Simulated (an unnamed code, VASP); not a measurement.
## Two plane-wave programs on C

```
C
1.0
     7.39744    0.00000    0.00000
    -3.69872    6.40584    0.00000
     0.00000    0.00000   17.00000
C
17
Direct
  0.02623 0.38559 0.50000
  0.02625 0.72397 0.50000
  0.35940 0.05710 0.50000
  0.35935 0.38559 0.50000
  0.36110 0.72221 0.50000
  0.69770 0.05710 0.50000
  0.69446 0.38891 0.50000
  0.69772 0.72397 0.50000
  0.14256 0.28513 0.50000
  0.13957 0.61144 0.50000
  0.14265 0.94075 0.50000
  0.47371 0.27853 0.50000
  0.47187 0.61144 0.50000
  0.47188 0.94376 0.50000
  0.80482 0.27853 0.50000
  0.80483 0.60967 0.50000
  0.79811 0.94075 0.50000
```

Change from the starting cell: C vacancy, atoms relaxed.

Alike in both runs: functional PBE; dispersion D3(BJ); k mesh 6 × 6 × 1; occupations gaussian, width 0.05 eV; collinear spin.

The unnamed code relaxed the structure, and its values are those at the end. VASP's run is a single point on that final structure, the one shown.

|  | VASP | unnamed code |
| --- | --- | --- |
| version | VASP 6.6.1 | unnamed code |
| potentials or method | VASP PAW PBE potentials, release 64 (C) | scalar-relativistic, plane waves, PAW |
| plane-wave cutoff (eV) | 520 | 600 |
| valence electrons in the cell | 68 | 68 |

VASP gave:

| Property | Result |
| --- | --- |
| gap on the k mesh at the Fermi level (eV) | none |
| rms of the force components (eV/Å) | 0.010 |
| net moment per atom (μB) | 0.05 |
| size of the moment on the site where the two differ most (μB) | 0.15 |

Question: Which values does the unnamed code return?

Answer: gap on the k mesh at the Fermi level (eV): none; rms of the force components (eV/Å): 0.001; net moment per atom (μB): 0.05; size of the moment on the site where the two differ most (μB): 0.10.

Site moments also hang on the region over which each program counts them. A gap of «none» marks a metal or a gap that the smearing closes.

Time and hardware:

|  | unnamed code | VASP |
| --- | --- | --- |
| wall time | 7.8 min | not given |
| run on | 2 threads | 4 cores (one MPI rank each) |
| processor | AMD EPYC 7R43 (Zen 3) | virtual AMD Turin |
| launch command | `dft run input.yaml --threads 2 --pin off --max-ram 4423MiB --backend cpu --events-out ev --progress --plain --runs-dir out` | `mpirun -np 4 vasp_std > vasp.out` |

Each run was timed once on a host shared with other jobs, which can slow it. The unnamed code's time covers its whole relaxation, of 5 steps. The unnamed code was a development build.
